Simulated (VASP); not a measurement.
# Ga2AsP (P1) in VASP: single point with PBE

Aim: the single point of Ga2AsP with PBE.

All numbers are computed with VASP 6.6.1; they aren't measurements. Logs are shortened: lines on timing, memory, paths and dates and some standing lists are left out, and cuts for length are marked.

## Step 1: The cell of the first run

The typed cell holds 4 atoms: a = 6.795 Å, b = 6.824 Å, c = 6.809 Å, α = 34.18°, β = 32.92°, γ = 33.55°.

## Step 2: Single point, PBE (shear xy strain -4.5%)

The input, INCAR:

```
SYSTEM = Ga2AsP
ALGO = Normal
EDIFF = 1E-7
ENCUT = 520
GGA = PE
ISIF = 2
ISMEAR = -1
LASPH = .TRUE.
LCHARG = .FALSE.
LREAL = .FALSE.
LWAVE = .FALSE.
NBANDS = 26
NELM = 100
PREC = Accurate
SIGMA = 0.02
```

The input, KPOINTS:

```
k-points
0
G
  8 8 8
  0 0 0
```

The input, POSCAR:

```
Ga2AsP
1.0
    1.9396278215      1.0906327439      6.4199613466
   -1.9902243180      1.1782684466      6.4199613466
    0.0505964966     -2.2689011906      6.4199613466
P As Ga
1 1 2
Direct
   -0.0029135954      0.0026896521      0.0000969734
    0.4960900277      0.5039001911      0.5004393478
    0.6306887454      0.6243993629      0.6270418918
    0.1261348223      0.1190107939      0.1224217870
```

Potentials or basis: VASP PAW PBE potentials, release 64 (P, As, Ga_d).

On the command line:

```sh
> cat potpaw_PBE.64/P/POTCAR potpaw_PBE.64/As/POTCAR potpaw_PBE.64/Ga_d/POTCAR > POTCAR
> mpirun -np 1 vasp_std > vasp.out
```

OUTCAR:

```text
SYSTEM = Ga2AsP
   EDIFF = 1E-7
   ENCUT = 520
   GGA = PE
   ISIF = 2
   ISMEAR = -1
   LASPH = .TRUE.
   LREAL = .FALSE.
   NELM = 100
   PREC = Accurate

 ion  position               nearest neighbor table
   1  0.997  0.003  0.000-   4 2.36   3 2.37   3 2.39   3 2.41
   2  0.496  0.504  0.500-   4 2.41   4 2.42   4 2.44   3 2.45
   3  0.631  0.624  0.627-   1 2.37   1 2.39   1 2.41   2 2.45
   4  0.126  0.119  0.122-   1 2.36   2 2.41   2 2.42   2 2.44

  LATTYP: Found a triclinic cell.
 ALAT       =     3.9308291561
 B/A-ratio  =     1.0191199806
 C/A-ratio  =     1.7285589548
 COS(alpha) =     0.0073049762
 COS(beta)  =     0.2818136385
 COS(gamma) =     0.5285006134

  Lattice vectors:

 A1 = (  -3.9298521395,   0.0876357027,   0.0000000000)
 A2 = (  -2.0408208146,   3.4471696372,   0.0000000000)
 A3 = (  -1.9396278215,  -1.0906327439,  -6.4199613466)

Analysis of symmetry for initial positions (statically):
=====================================================================
 Subroutine PRICEL returns:
 Original cell was already a primitive cell.

 Routine SETGRP: Setting up the symmetry group for a
 triclinic supercell.

 Subroutine GETGRP returns: Found  1 space group operations
 (whereof  1 operations were pure point group operations)
 out of a pool of  2 trial point group operations.

The static configuration has the point symmetry C_1 .

Analysis of symmetry for dynamics (positions and initial velocities):
=====================================================================
 Subroutine PRICEL returns:
 Original cell was already a primitive cell.

 Routine SETGRP: Setting up the symmetry group for a
 triclinic supercell.

 Subroutine GETGRP returns: Found  1 space group operations
 (whereof  1 operations were pure point group operations)
 out of a pool of  2 trial point group operations.

The dynamic configuration has the point symmetry C_1 .

 Subroutine INISYM returns: Found  1 space group operations
 (whereof  1 operations are pure point group operations),
 and found     1 'primitive' translations

----------------------------------------------------------------------------------------

                                     Primitive cell

  volume of cell :      85.8222

  direct lattice vectors                    reciprocal lattice vectors
     1.939627822  1.090632744  6.419961347     0.257866917  0.152664425  0.051921393
    -1.990224318  1.178268447  6.419961347    -0.251311293  0.141309751  0.051921393
     0.050596497 -2.268901191  6.419961347    -0.006555624 -0.293974176  0.051921393

  length of vectors
     6.794669938  6.823870827  6.809286035     0.304134188  0.292953311  0.298596087

  position of ions in fractional coordinates (direct lattice)
     0.997086405  0.002689652  0.000096973
     0.496090028  0.503900191  0.500439348
     0.630688745  0.624399363  0.627041892
     0.126134822  0.119010794  0.122421787

  ion indices of the primitive-cell ions
   primitive index   ion index
                 1           1
                 2           2
                 3           3
                 4           4

----------------------------------------------------------------------------------------

 KPOINTS: k-points

Automatic generation of k-mesh.
 Grid dimensions read from file:
 generate k-points for:    8    8    8

 Generating k-lattice:

  Cartesian coordinates                     Fractional coordinates (reciprocal lattice)
     0.032233365  0.019083053  0.006490174     0.125000000 -0.000000000  0.000000000
    -0.031413912  0.017663719  0.006490174     0.000000000  0.125000000  0.000000000
    -0.000819453 -0.036746772  0.006490174    -0.000000000 -0.000000000  0.125000000

  Length of vectors
     0.038016774  0.036619164  0.037324511

  Shift w.r.t. Gamma in fractional coordinates (k-lattice)
     0.000000000  0.000000000  0.000000000

 Subroutine IBZKPT returns following result:
 ===========================================

 Found    260 irreducible k-points:

 Following reciprocal coordinates:
            Coordinates               Weight
  0.000000  0.000000  0.000000      1.000000
  0.125000  0.000000  0.000000      2.000000
  0.250000  0.000000  0.000000      2.000000
  0.375000  0.000000  0.000000      2.000000
  0.500000  0.000000  0.000000      1.000000
  0.000000  0.125000  0.000000      2.000000
[... 16 lines left out ...]
  0.125000  0.375000 -0.000000      2.000000
  0.250000  0.375000 -0.000000      2.000000
 [... further k-points ...]
   k-points           NKPTS =    260   k-points in BZ     NKDIM =    260   number of bands    NBANDS=     26
   number of dos      NEDOS =    301   number of ions     NIONS =      4
   total plane-waves  NPLWV = 157464
   dimension x,y,z NGX =    54 NGY =   54 NGZ =   54
   dimension x,y,z NGXF=   108 NGYF=  108 NGZF=  108
   ions per type =               1   1   2
   NGX,Y,Z   is equivalent  to a cutoff of  13.21, 13.16, 13.18 a.u.
   NGXF,Y,Z  is equivalent  to a cutoff of  26.42, 26.31, 26.37 a.u.
 SYSTEM =  Ga2AsP
   PREC   = accura    normal or accurate (medium, high low for compatibility)
   ISTART =      0    job   : 0-new  1-cont  2-samecut
   ICHARG =      2    charge: 1-file 2-atom 10-const
   ISPIN  =      1    spin polarized calculation?
   LNONCOLLINEAR =      F non collinear calculations
   LSORBIT =      F    spin-orbit coupling
   LASPH  =      T    aspherical Exc in radial PAW
   ENCUT  =  520.0 eV  38.22 Ry    6.18 a.u.  12.63 12.69 12.66*2*pi/ulx,y,z
   NELM   =    100;   NELMIN=  2; NELMDL= -5     # of ELM steps
   EDIFF  = 0.1E-06   stopping-criterion for ELM
   LREAL  =      F    real-space projection
   EDIFFG = 0.1E-05   stopping-criterion for IOM
   NSW    =      0    number of steps for IOM
   IBRION =     -1    ionic relax: 0-MD 1-quasi-New 2-CG
   NFREE  =      0    steps in history (QN), initial steepest desc. (CG)
   ISIF   =      2    stress and relaxation
   ISYM   =      2    0-nonsym 1-usesym 2-fastsym
   POTIM  = 0.5000    time-step for ionic-motion
   TEBEG  =    0.0;   TEEND  =   0.0 temperature during run
   PSTRESS=    0.0 pullay stress
   NELECT =      36.0000    total number of electrons
   NUPDOWN=      -1.0000    fix difference up-down
   EMIN   =  10.00;   EMAX   =-10.00  energy-range for DOS
   EFERMI =   0.00;   METHOD = LEGACY
   ISMEAR =    -1;   SIGMA  =   0.02  broadening in eV -4-tet -1-fermi 0-gaus
   EFERMI_NEDOS =   21; number of points for ismear=-14 and -15
   IALGO  =     38    algorithm
   IMIX   =      4    mixing-type and parameters
     AMIX     =   0.40;   BMIX     =  1.00
     AMIX_MAG =   1.60;   BMIX_MAG =  1.00
  volume/ion in A,a.u.               =      21.46       144.79
  Fermi-wavevector in a.u.,A,eV,Ry     =   1.225488  2.315837 20.433524  1.501822
  Thomas-Fermi vector in A             =   2.360524
   LORBIT       =      0    0 simple, 1 ext, 2 COOP (PROOUT), +10 PAW based schemes
   GGA     = PE    functional components
[... 5 lines left out ...]
 non-spin polarized calculation
  energy-cutoff  :      520.00
  volume of cell :       85.82
 maximum number of plane-waves:      2334
 NGX is ok and might be reduce to    54
   NGX = 25   NGY = 25   NGZ = 25

 number of electron      36.0000000 magnetization

 Free energy of the ion-electron system (eV)
  ---------------------------------------------------
  ext. energy  EPLUGINS =         0.00000000
  ---------------------------------------------------
  free energy    TOTEN  =       -17.30102260 eV

  energy without entropy =      -17.30102260  energy(sigma->0) =      -17.30102260

 E-fermi :   4.8573     XC(G=0):  -9.6987

 val. band max:        4.5033797592   @ k =   0.0000   0.0000   0.0000
 cond. band min:       5.2780692294   @ k =   0.0000   0.5000   0.5000
 fundamental gap:      0.7746894702
 Fermi energy:         4.8573384962

 k-point     1 :       0.0000    0.0000    0.0000
  band No.  band energies     occupation
      1     -10.5537      2.00000
      2     -10.4901      2.00000
      3     -10.4879      2.00000
      4     -10.4206      2.00000
      5     -10.4171      2.00000
      6     -10.3937      2.00000
[... 18 lines left out ...]
     25       9.1566      0.00000
     26      12.2408      0.00000

 k-point     2 :       0.1250    0.0000    0.0000
  band No.  band energies     occupation
      1     -10.5533      2.00000
      2     -10.4953      2.00000
      3     -10.4848      2.00000
      4     -10.4230      2.00000
      5     -10.4156      2.00000
      6     -10.3933      2.00000
[... 18 lines left out ...]
     25       9.4588      0.00000
     26      12.5659      0.00000

 k-point     3 :       0.2500    0.0000    0.0000
  band No.  band energies     occupation
      1     -10.5576      2.00000
      2     -10.5085      2.00000
      3     -10.4735      2.00000
      4     -10.4283      2.00000
      5     -10.4110      2.00000
      6     -10.4015      2.00000
[... 18 lines left out ...]
     25      10.7989      0.00000
     26      11.7648      0.00000

 k-point     4 :       0.3750    0.0000    0.0000
  band No.  band energies     occupation
      1     -10.5689      2.00000
      2     -10.5169      2.00000
      3     -10.4641      2.00000
      4     -10.4338      2.00000
      5     -10.4121      2.00000
      6     -10.4041      2.00000
[... 18 lines left out ...]
     25      11.4935      0.00000
     26      11.5869      0.00000
[... 496 lines left out ...]
      1     -10.5673      2.00000
      2     -10.5116      2.00000
      3     -10.4660      2.00000
      4     -10.4280      2.00000
      5     -10.4111      2.00000
      6     -10.4082      2.00000
[... 18 lines left out ...]
     25      11.6775      0.00000
     26      11.8160      0.00000

 k-point    23 :       0.1250    0.3750   -0.0000
  band No.  band energies     occupation
      1     -10.5618      2.00000
      2     -10.5116      2.00000
      3     -10.4698      2.00000
      4     -10.4241      2.00000
      5     -10.4158      2.00000
      6     -10.4033      2.00000
[... 18 lines left out ...]
     25      10.8693      0.00000
     26      12.0919      0.00000

 k-point    24 :       0.2500    0.3750   -0.0000
  band No.  band energies     occupation
      1     -10.5640      2.00000
      2     -10.5136      2.00000
      3     -10.4703      2.00000
      4     -10.4271      2.00000
      5     -10.4139      2.00000
      6     -10.4017      2.00000
[... 18 lines left out ...]
     25      11.3176      0.00000
     26      12.6154      0.00000

 [... further k-points ...]
[... 5 lines left out ...]
  --------------------------------------------------------------------------------------
  -------------------------------------------------------------------------------------
  Total        1.4601323      1.5446698      1.4647680      1.2534418     -0.0068315     -0.3312821
  in kB       27.2585878     28.8367816     27.3451292     23.3999716     -0.1275344     -6.1845636
  external PRESSURE =      27.8134995 kB  Pullay stress =       0.0000000 kB

 VOLUME and BASIS-vectors are now :
 -----------------------------------------------------------------------------
  energy-cutoff  :      520.00
  volume of cell :       85.82
      direct lattice vectors                 reciprocal lattice vectors
     1.939627822  1.090632744  6.419961347     0.257866917  0.152664425  0.051921393
    -1.990224318  1.178268447  6.419961347    -0.251311293  0.141309751  0.051921393
     0.050596497 -2.268901191  6.419961347    -0.006555624 -0.293974176  0.051921393

 POSITION                                       TOTAL-FORCE (eV/Angst)
 -----------------------------------------------------------------------------------
      1.92863      1.09040      6.41915        -0.019069      0.000255     -0.013299
     -0.01532     -0.00067      9.63270        -0.027171     -0.001637      0.021691
      0.01233      0.00086     12.08320         0.019892     -0.000120      0.056202
      0.01399      0.00003      2.35977         0.026347      0.001502     -0.064595
 -----------------------------------------------------------------------------------
    total drift:                                0.000219      0.000060     -0.000110

  FREE ENERGIE OF THE ION-ELECTRON SYSTEM (eV)
  ---------------------------------------------------
  free  energy   TOTEN  =       -17.3010225995 eV

  energy  without entropy=      -17.3010225994  energy(sigma->0) =      -17.30102260
```

It took 13 min on 1 thread of Intel Xeon 6975P-C (Granite Rapids), shared host; peak memory 0.81 GiB.

What came out:

```yaml
Free_energy: -17.3010 eV
Pressure: 2.8 GPa
Largest_force: 0.070 eV/Å
Band_gap_on_the_k_mesh: 0.77 eV, indirect (least direct gap 0.80 eV)
```

Forces on the atoms (eV/Å):
```
P   -0.019  0.000 -0.013
As  -0.027 -0.002  0.022
Ga   0.020  0.000  0.056
Ga   0.026  0.002 -0.065
```

Levels at points of the mesh, in eV from the valence-band top:
| k point | band 14 | band 15 | band 16 | band 17 | band 18 | band 19 | band 20 | band 21 | band 22 | band 23 |
| --- | --- | --- | --- | --- | --- | --- | --- | --- | --- | --- |
| (0.00, 0.00, 0.00) | -1.60 | -1.31 | -0.33 | -0.27 | 0.00 | 0.80 | 1.07 | 3.35 | 3.56 | 3.76 |
| (0.50, 0.00, 0.00) | -6.31 | -3.52 | -3.38 | -2.71 | -2.28 | 1.58 | 2.01 | 4.56 | 4.66 | 6.00 |
| (0.00, 0.50, 0.00) | -6.42 | -3.58 | -3.45 | -2.28 | -1.79 | 2.15 | 2.63 | 4.47 | 4.50 | 6.21 |
| (0.50, 0.50, 0.00) | -6.84 | -2.95 | -2.93 | -1.38 | -1.32 | 1.03 | 1.30 | 1.52 | 4.41 | 4.46 |
| (0.00, 0.00, 0.50) | -6.36 | -3.55 | -3.42 | -2.50 | -2.04 | 1.86 | 2.31 | 4.52 | 4.57 | 6.11 |
| (0.50, 0.00, 0.50) | -6.89 | -2.99 | -2.71 | -1.35 | -1.10 | 1.18 | 1.37 | 1.74 | 4.51 | 4.63 |
| (0.00, 0.50, 0.50) | -6.79 | -3.18 | -2.87 | -1.56 | -1.40 | 0.77 | 1.09 | 1.53 | 4.20 | 4.43 |
| (0.50, 0.50, 0.50) | -4.12 | -1.36 | -1.08 | -0.78 | -0.44 | 1.28 | 1.75 | 4.05 | 4.35 | 4.55 |

Caveat: the cell differs from its parent crystal (shear xy strain -4.5%).
